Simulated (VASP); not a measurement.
**In2WSe3: single point with PBE**

In2WSe3:

```xyz
6
Lattice="3.4091 0.0000 0.0000 -1.7046 2.9524 0.0000 0.0000 0.0000 15.2352" Properties=species:S:1:pos:R:3 pbc="T T T"
In    1.7046    0.9841    9.8399
In    1.7046    0.9841    5.3954
W     0.0000    0.0000    0.0000
Se    0.0000    1.9683   13.5889
Se    0.0000    1.9683    1.6463
Se    0.0000    0.0000    7.6176
```

- Program: VASP 6.6.1
- Task: single point
- Functional: PBE
- Potentials or basis: VASP PAW PBE potentials, release 64 (In_d, W_sv, Se)
- Cutoff: 500 eV
- k mesh: 4 × 4 × 1
- Occupations: gaussian, width 0.15 eV
- Spin: no spin polarisation
- Dipole correction: no
- Further INCAR settings: ALGO = Normal; EDIFF = 1e-06; NBANDS = 38

The pressure is 0.1 GPa, the largest force is 0.022 eV/Å and the band gap on the k mesh is zero (bands 29 and 30 overlap by 1.39 eV).

Forces on the atoms (eV/Å):
```
In   0.000  0.000 -0.022
In   0.000  0.000  0.022
W    0.000  0.000  0.000
Se   0.000  0.000 -0.020
Se   0.000  0.000  0.020
Se   0.000  0.000  0.000
```

Stress tensor (GPa, compression positive):
```
-0.05  0.00  0.00
 0.00 -0.05  0.00
 0.00  0.00  0.51
```

Levels at points of the mesh, in eV from the Fermi level:
| k point | band 27 | band 28 | band 29 | band 30 | band 31 | band 32 |
| --- | --- | --- | --- | --- | --- | --- |
| (0.00, 0.00, 0.00) | -1.28 | 0.72 | 0.72 | 1.50 | 1.50 | 1.61 |
| (0.50, 0.00, 0.00) | -2.13 | -1.73 | -0.74 | -0.67 | 0.86 | 0.89 |

Wall time 51 s on 1 thread of Intel Xeon 8481C, with other jobs on the host, peak memory 0.28 GiB.

Caveat: the k points lie up to 0.53 Å⁻¹ apart, too coarse for converged energies and pressures of a metal; spin-orbit coupling is left out, which moves the levels of the heavy elements.
